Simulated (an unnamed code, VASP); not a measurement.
## Two plane-wave programs on Ta5AlN6

Contents of INCAR:

```
PREC = Accurate
ENCUT = 600
EDIFF = 1E-7
ISMEAR = 0
SIGMA = 0.1
LREAL = F
LASPH = T
NELM = 80
ALGO = Normal
ISIF = 3
LWAVE = F
LCHARG = F
GGA = PE
IBRION = 2
NSW = 90
EDIFFG = -0.04
```

Contents of KPOINTS:

```
Automatic mesh
0
Gamma
  6 4 2
```

POSCAR

```
Ta5AlN6
1.0
    3.3612719000      0.0000000000      0.0000000000
    0.0000000000      4.7535563100      0.0000000000
    0.0000000000      0.0000000000     10.0838157000
Ta Al N
5 1 6
Direct
    0.0000000000      0.0000000000      0.0000000000
    0.0000000000      0.0000000000      0.3333333300
    0.0000000000      0.0000000000      0.6666666700
    0.5000000000      0.5000000000      0.8333333300
    0.5000000000      0.5000000000      0.1666666700
    0.5000000000      0.5000000000      0.5000000000
    0.0000000000      0.5000000000      0.3333333300
    0.0000000000      0.5000000000      0.6666666700
    0.5000000000      0.0000000000      0.8333333300
    0.0000000000      0.5000000000      0.0000000000
    0.5000000000      0.0000000000      0.1666666700
    0.5000000000      0.0000000000      0.5000000000
```

Input for the unnamed code:

```yaml
crystal:
  lattice:
    - [3.3612719, 0.0, 0.0]
    - [0.0, 4.75355631, 0.0]
    - [0.0, 0.0, 10.0838157]
  atoms:
    - { symbol: Ta, position: [0.0, 0.0, 0.0] }
    - { symbol: Ta, position: [0.0, 0.0, 0.33333333] }
    - { symbol: Ta, position: [0.0, 0.0, 0.66666667] }
    - { symbol: Ta, position: [0.5, 0.5, 0.83333333] }
    - { symbol: Ta, position: [0.5, 0.5, 0.16666667] }
    - { symbol: Al, position: [0.5, 0.5, 0.5] }
    - { symbol: "N", position: [0.0, 0.5, 0.33333333] }
    - { symbol: "N", position: [0.0, 0.5, 0.66666667] }
    - { symbol: "N", position: [0.5, 0.0, 0.83333333] }
    - { symbol: "N", position: [0.0, 0.5, 0.0] }
    - { symbol: "N", position: [0.5, 0.0, 0.16666667] }
    - { symbol: "N", position: [0.5, 0.0, 0.5] }
basis:
  ecutwfc: 420
kpoints:
  mp_grid: { grid: [6, 4, 2] }
hamiltonian:
  xc: pbe
scf:
  occupations: { method: gaussian, width: 0.1 }
  lower_state_search: "off"
output:
  forces: true
  stress: true
  eigenvalues: true
relax:
  adjacent_minimum: "off"
  f_tol: 0.04
  max_steps: 70
  cell: { stress_tol: 0.4 }
```

Alike in both runs: task relaxation of cell and atoms; functional PBE; k mesh 6 × 4 × 2; occupations gaussian, width 0.1 eV; no spin polarisation.

|  | VASP | unnamed code |
| --- | --- | --- |
| version | VASP 6.6.1 | unnamed code |
| potentials or method | VASP PAW PBE potentials, release 64 (Ta_pv, Al, N) | scalar-relativistic, plane waves, PAW |
| plane-wave cutoff (eV) | 600 | 420 |
| valence electrons in the cell | 88 | 98 |

The unnamed code gave:

```
gap on the k mesh at the Fermi level, each at its own relaxed structure (eV)  : none
relaxed volume (Å³/atom)                                                      : 10.46
relaxed length of the cell vector where the two differ most in proportion (Å) : 9.784
```

Question: What did VASP give for the same quantities?

Answer: gap on the k mesh at the Fermi level, each at its own relaxed structure (eV): none; relaxed volume (Å³/atom): 10.48; relaxed length of the cell vector where the two differ most in proportion (Å): 9.793.

A gap of «none» marks a metal or a gap that the smearing closes. VASP's potentials hold 88 valence electrons a cell and the unnamed code's 98, so a difference there can come from the potentials and not from the codes.

Neither program's run includes spin-orbit coupling. Noted on VASP's run: the volume moved by over 15 %.

Time and hardware:

- unnamed code: 6.2 min of wall time on 1 thread of an Intel Xeon at 2.5 GHz (Skylake/Cascade Lake), started by `dft run input.yaml --threads 1 --pin off --max-ram 2560MiB --backend cpu --events-out ev --progress --plain --runs-dir out`.

Each time is that of a single run on a host shared with other jobs, which can slow it. The unnamed code's time covers its whole relaxation, of 12 steps. The unnamed code was a development build.
